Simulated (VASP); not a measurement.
Here is a VASP 6.6.1 calculation.

INCAR

```
ALGO = Normal ; DIPOL = 0.5 0.5 0.289
EDIFF = 1E-6 ; ENCUT = 400
GGA = CA ; GGA_COMPAT = F
IDIPOL = 3 ; ISIF = 2
ISMEAR = 0 ; LASPH = T
LCHARG = F ; LDIPOL = T
LREAL = F ; LWAVE = F
NBANDS = 12 ; NELM = 120
NELMDL = -8 ; PREC = Accurate
SIGMA = 0.03
```

File KPOINTS:

```
k-points
0
Gamma
  12 12 1
```

File POSCAR:

```
Sb
1.0
    4.0057223115      0.0000000000      0.0000000000
   -2.0028611557      3.4690572823      0.0000000000
    0.0000000000      0.0000000000     27.1000000030
Sb
2
Direct
    0.3333333333      0.6666666667      0.2587665593
    0.6666666667      0.3333333333      0.3187242155
```

Potentials or basis: VASP PAW LDA potentials, release 64 (Sb).

Command:

```sh
$ cat potpaw_LDA.64/Sb/POTCAR > POTCAR
$ mpirun -np 1 vasp_std > vasp.out
```

(1) Estimate the band gap on the k mesh.

(2) What does it give for the largest force?

## Answers

(1) 1.11 eV (least direct gap 1.68 eV).

(2) 0.160 eV/Å.

Caveat: spin-orbit coupling is left out, which moves the levels of the heavy elements.

Run time: the LDA single point behind this (2 atoms in its input) needed 97 s of wall time on one MPI rank of Intel Xeon 8481C. The host was shared with other jobs, which can slow a run.
